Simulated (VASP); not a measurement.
# WS2 in VASP: further runs

WS2 is run at these levels: PBE+D3(BJ); tasks: single point.

Program: VASP 6.6.1. These are calculated values, not measurements. Logs are shortened: lines on timing, memory, paths and dates and some standing lists are left out, and cuts for length are marked.

### 1 The cell of the first run

The cell holds a slab with vacuum, 3 atoms: a = 3.033 Å, b = 3.033 Å, c = 32.000 Å, α = 90.00°, β = 90.00°, γ = 120.00°.

### 2 Single point, PBE+D3(BJ)

The input, INCAR:

```
PREC = Accurate
ENCUT = 400
EDIFF = 1E-6
ISMEAR = 0
SIGMA = 0.02
LREAL = False
LASPH = True
NELM = 120
ALGO = Normal
ISIF = 2
LWAVE = False
LCHARG = False
LDIPOL = True
IDIPOL = 3
DIPOL = 0.5 0.5 0.500
GGA = PE
IVDW = 12
NBANDS = 20
GGA_COMPAT = False
NELMDL = -8
```

The input, KPOINTS:

```
Automatic mesh
0
Gamma
  12 12 1
```

The input, POSCAR:

```
WS2
1.0
    3.0330000000      0.0000000000      0.0000000000
   -1.5165000000      2.6266550497      0.0000000000
    0.0000000000      0.0000000000     32.0000000000
W S
1 2
Direct
    0.0000000000      0.0000000000      0.5000000000
    0.3333333333      0.6666666667      0.5466875000
    0.3333333333      0.6666666667      0.4533125000
```

Potentials or basis: VASP PAW PBE potentials, release 64 (W_sv, S).

Run with:

```sh
$ cat potpaw_PBE.64/W_sv/POTCAR potpaw_PBE.64/S/POTCAR > POTCAR
$ mpirun -np 1 vasp_std > vasp.out
```

OUTCAR:

```text
PREC = Accurate
   ENCUT = 400
   EDIFF = 1E-6
   ISMEAR = 0
   LREAL = False
   LASPH = True
   NELM = 120
   ISIF = 2
   GGA = PE
   IVDW = 12
   NELMDL = -8
 IVDW          = 12

 ion  position               nearest neighbor table
   1  0.000  0.000  0.500-   2 2.30   3 2.30   2 2.30   3 2.30   2 2.30   3 2.30
   2  0.333  0.667  0.547-   1 2.30   1 2.30   1 2.30
   3  0.333  0.667  0.453-   1 2.30   1 2.30   1 2.30

  LATTYP: Found a hexagonal cell.
 ALAT       =     3.0330000000
 C/A-ratio  =    10.5506099571

  Lattice vectors:

 A1 = (   3.0330000000,   0.0000000000,   0.0000000000)
 A2 = (  -1.5165000000,   2.6266550497,   0.0000000000)
 A3 = (   0.0000000000,   0.0000000000,  32.0000000000)

Analysis of symmetry for initial positions (statically):
=====================================================================
 Subroutine PRICEL returns:
 Original cell was already a primitive cell.

 Routine SETGRP: Setting up the symmetry group for a
 hexagonal supercell.

 Subroutine GETGRP returns: Found 12 space group operations
 (whereof 12 operations were pure point group operations)
 out of a pool of 24 trial point group operations.

The static configuration has the point symmetry D_3h.

Analysis of symmetry for dynamics (positions and initial velocities):
=====================================================================
 Subroutine PRICEL returns:
 Original cell was already a primitive cell.

 Routine SETGRP: Setting up the symmetry group for a
 hexagonal supercell.

 Subroutine GETGRP returns: Found 12 space group operations
 (whereof 12 operations were pure point group operations)
 out of a pool of 24 trial point group operations.

The dynamic configuration has the point symmetry D_3h.

 Subroutine INISYM returns: Found 12 space group operations
 (whereof 12 operations are pure point group operations),
 and found     1 'primitive' translations

----------------------------------------------------------------------------------------

                                     Primitive cell

  volume of cell :     254.9326

  direct lattice vectors                    reciprocal lattice vectors
     3.033000000  0.000000000  0.000000000     0.329706561  0.190356172  0.000000000
    -1.516500000  2.626655050  0.000000000     0.000000000  0.380712344  0.000000000
     0.000000000  0.000000000 32.000000000     0.000000000  0.000000000  0.031250000

  length of vectors
     3.033000000  3.033000000 32.000000000     0.380712344  0.380712344  0.031250000

[... 83 lines left out ...]
   ISYM   =      2    0-nonsym 1-usesym 2-fastsym
   POTIM  = 0.5000    time-step for ionic-motion
   TEBEG  =    0.0;   TEEND  =   0.0 temperature during run
   PSTRESS=    0.0 pullay stress
   NELECT =      26.0000    total number of electrons
   NUPDOWN=      -1.0000    fix difference up-down
   EMIN   =  10.00;   EMAX   =-10.00  energy-range for DOS
   EFERMI =   0.00;   METHOD = LEGACY
   ISMEAR =     0;   SIGMA  =   0.02  broadening in eV -4-tet -1-fermi 0-gaus
   EFERMI_NEDOS =   21; number of points for ismear=-14 and -15
   IALGO  =     38    algorithm
   IMIX   =      4    mixing-type and parameters
     AMIX     =   0.40;   BMIX     =  1.00
     AMIX_MAG =   1.60;   BMIX_MAG =  1.00
  volume/ion in A,a.u.               =      84.98       573.46
  Fermi-wavevector in a.u.,A,eV,Ry     =   0.764876  1.445405  7.959880  0.585035
  Thomas-Fermi vector in A             =   1.864873
   LORBIT       =      0    0 simple, 1 ext, 2 COOP (PROOUT), +10 PAW based schemes
   GGA     = PE    functional components
   LHFCALC =     F    Hartree Fock is set to
   AEXX    =    0.0000 exact exchange contribution
   IVDW    =    12    specifies the selected vdW correction
   LEPSILON=     F    determine dielectric tensor
   LRPA    =     F    only Hartree local field effects (RPA)
 non-spin polarized calculation
 Gauss-broadening in eV      SIGMA  =   0.02
  energy-cutoff  :      400.00
  volume of cell :      254.93
 maximum number of plane-waves:      4707
 NGX is ok and might be reduce to    20
   NGX =  9   NGY =  9   NGZ =105

 dipolmoment           0.000000      0.000000      0.000000 electrons x Angstroem

 number of electron      25.9999991 magnetization

 dipolmoment           0.000000      0.000000     -0.000000 electrons x Angstroem

 Free energy of the ion-electron system (eV)
  ---------------------------------------------------
  ext. energy  EPLUGINS =         0.00000000
  ---------------------------------------------------
  free energy    TOTEN  =       -23.00302719 eV

  energy without entropy =      -23.00302719  energy(sigma->0) =      -23.00302719

 E-fermi :  -2.8543     XC(G=0):  -2.5038

 val. band max:       -3.1203901856   @ k =   0.3333   0.3333   0.0000
 cond. band min:      -0.9396291036   @ k =   0.3333   0.3333   0.0000
 fundamental gap:      2.1807610821
 Fermi energy:        -2.8543448927

 k-point     1 :       0.0000    0.0000    0.0000
  band No.  band energies     occupation
      1     -76.7357      2.00000
      2     -41.1803      2.00000
      3     -40.8572      2.00000
      4     -40.8572      2.00000
      5     -18.7819      2.00000
      6     -16.6397      2.00000
[... 426 lines left out ...]
     19       4.5195      0.00000
     20       6.5084      0.00000

------------------------ aborting loop because EDIFF is reached ----------------------------------------

 vacuum level on the upper side and lower side of the slab       (xc-potential included)        -0.006        -0.006

 Edisp (eV)   -1.03114

 E8    (eV) :    -0.4644

  FORCE on cell =-STRESS in cart. coord.  units (eV):
  Direction    XX          YY          ZZ          XY          YZ          ZX
  --------------------------------------------------------------------------------------
  -------------------------------------------------------------------------------------
  Total       8.20194     8.20194     9.40391     0.00000     0.00000     0.00000
  in kB      51.54681    51.54681    59.10082     0.00000     0.00000     0.00000
  external pressure =       54.06 kB  Pullay stress =        0.00 kB

 VOLUME and BASIS-vectors are now :
 -----------------------------------------------------------------------------
  energy-cutoff  :      400.00
  volume of cell :      254.93
      direct lattice vectors                 reciprocal lattice vectors
     3.033000000  0.000000000  0.000000000     0.329706561  0.190356172  0.000000000
    -1.516500000  2.626655050  0.000000000     0.000000000  0.380712344  0.000000000
     0.000000000  0.000000000 32.000000000     0.000000000  0.000000000  0.031250000

 POSITION                                       TOTAL-FORCE (eV/Angst)
 -----------------------------------------------------------------------------------
      0.00000      0.00000     16.00000        -0.000000      0.000000      0.000000
     -0.00000      1.75110     17.49400         0.000000     -0.000000      3.157124
     -0.00000      1.75110     14.50600         0.000000     -0.000000     -3.157124
 -----------------------------------------------------------------------------------
    total drift:                                0.000000     -0.000000     -0.000000

  FREE ENERGIE OF THE ION-ELECTRON SYSTEM (eV)
  ---------------------------------------------------
  free  energy   TOTEN  =       -24.0341714639 eV

  energy  without entropy=      -24.0341714639  energy(sigma->0) =      -24.03417146

 vacuum level on the upper side and lower side of the slab         2.580         2.580
```

OSZICAR:

```text
N       E                     dE             d eps       ncg     rms          rms(c)
DAV:   1     0.176840255237E+03    0.17684E+03   -0.11837E+04   928   0.804E+02
DAV:   2    -0.864810930613E+01   -0.18549E+03   -0.17802E+03  1064   0.214E+02
DAV:   3    -0.239259557414E+02   -0.15278E+02   -0.15021E+02  1060   0.634E+01
[... 17 lines left out ...]
DAV:  21    -0.230030120475E+02   -0.25207E-04   -0.57061E-07   808   0.260E-03    0.211E-03
DAV:  22    -0.230030220350E+02   -0.99875E-05   -0.29621E-07   768   0.131E-03    0.168E-03
DAV:  23    -0.230030242220E+02   -0.21870E-05   -0.28754E-08   660   0.578E-04    0.493E-04
DAV:  24    -0.230030267289E+02   -0.25069E-05   -0.79822E-08   640   0.686E-04    0.272E-04
DAV:  25    -0.230030271868E+02   -0.45789E-06   -0.64357E-09   596   0.238E-04
   1 F= -.24034171E+02 E0= -.24034171E+02  d E =-.222130E-80
```

It took 81 s on 1 thread of Intel Xeon 8481C, shared host; peak memory 0.29 GiB.

What came out:

```yaml
Free_energy: -24.0342 eV
Largest_force: 3.157 eV/Å
Band_gap_on_the_k_mesh: 2.18 eV
Dispersion_energy_per_atom: -0.344 eV
```

Forces on the atoms (eV/Å):
```
W    0.000  0.000  0.000
S    0.000  0.000  3.157
S    0.000  0.000 -3.157
```

Caveat: spin-orbit coupling is left out, which moves the levels of the heavy elements.

### 3 Single point, PBE+D3(BJ)

This run uses another cell than the first one.

The input, INCAR:

```
SYSTEM = WS2
PREC = Accurate
ENCUT = 400
EDIFF = 1E-6
ISMEAR = 0
SIGMA = 0.02
LREAL = .False.
LASPH = .True.
NELM = 120
ALGO = Normal
ISIF = 2
LWAVE = .False.
LCHARG = .True.
LDIPOL = .True.
IDIPOL = 3
DIPOL = 0.5 0.5 0.500
GGA = PE
IVDW = 12
LELF = .True.
LVHAR = .True.
LVACPOTAV = .True.
NBANDS = 20
GGA_COMPAT = .False.
NELMDL = -8
```

The input, KPOINTS:

```
Automatic mesh
0
Gamma
  12 12 1
  0 0 0
```

The input, POSCAR:

```
WS2
1.0
    3.2860000000      0.0000000000      0.0000000000
   -1.6430000000      2.8457594768      0.0000000000
    0.0000000000      0.0000000000     32.0000000000
W S
1 2
Direct
    0.0000000000      0.0000000000      0.5000000000
    0.3333333333      0.6666666667      0.5505312500
    0.3333333333      0.6666666667      0.4494687500
```

Potentials or basis: VASP PAW PBE potentials, release 64 (W_sv, S).

Run with:

```sh
$ cat potpaw_PBE.64/W_sv/POTCAR potpaw_PBE.64/S/POTCAR > POTCAR
$ mpirun -np 1 vasp_std > vasp.out
```

Wall time 4.9 min (1 thread of Intel Xeon 8481C, shared host); peak memory 0.36 GiB.

Results (log left out):

```yaml
Free_energy: -24.3240 eV
Largest_force: 1.442 eV/Å
Band_gap_on_the_k_mesh: 1.60 eV
Dispersion_energy_per_atom: -0.283 eV
Ionisation_potential_of_the_upper_face: 5.71 eV
```

Forces on the atoms (eV/Å):
```
W    0.000  0.000  0.000
S    0.000  0.000 -1.442
S    0.000  0.000  1.442
```

Levels at points of the mesh, in eV from the valence-band top:
```tsv
k point	band 10	band 11	band 12	band 13	band 14	band 15	band 16	band 17
(0.00, 0.00, 0.00)	-1.98	-1.55	-1.55	-0.01	2.58	2.58	2.63	2.63
(0.50, 0.00, 0.00)	-3.13	-2.07	-1.31	-0.85	2.46	2.87	3.73	4.17
```

Caveat: spin-orbit coupling is left out, which moves the levels of the heavy elements.
